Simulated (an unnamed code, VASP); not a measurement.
GaSb in VASP and in the unnamed code

```xyz
2
Lattice="0.0242 3.0186 2.9944 3.0186 0.0242 2.9944 3.0428 3.0428 0.0000" Properties=species:S:1:pos:R:3 pbc="T T T"
Ga    0.0000    0.0000    0.0000
Sb    1.5214    1.5214    1.4972
```

Change from the starting cell: strained cell.

Alike in both runs: task relaxation of the atoms; functional LDA; k mesh 10 × 10 × 10; occupations gaussian, width 0.1 eV; no spin polarisation.

```csv
,VASP,unnamed code
version,VASP 6.6.1,unnamed code
potentials or method,"VASP PAW LDA potentials, release 64 (Ga_d, Sb), cutoff 450 eV","scalar-relativistic, plane waves, PAW"
valence electrons in the cell,18,28
```

```csv
,VASP,unnamed code,unnamed code less VASP
"gap on the k mesh at the Fermi level, each at its own relaxed structure (eV)",0.17,0.12,-0.051
```

LDA's correlation is that of Perdew and Zunger in VASP and of Perdew and Wang (1992) in the unnamed code. VASP's potentials hold 18 valence electrons a cell and the unnamed code's 28, so a difference there can come from the potentials and not from the codes. The unnamed code's warnings: stress scf threshold loose.

Neither program's run includes spin-orbit coupling.

Time and hardware:

- unnamed code: 7.2 s of wall time on 4 threads of an Intel Xeon 6975P-C (Granite Rapids), started by `dft run input.yaml --threads 4 --pin off --max-ram 8192MiB --backend cpu --events-out ev --progress --plain --runs-dir out`.

Each time is that of a single run on a shared host, so it is rough. The unnamed code's time covers its whole relaxation, of 4 steps. The unnamed code was a development build. These times show the scale of the cost.
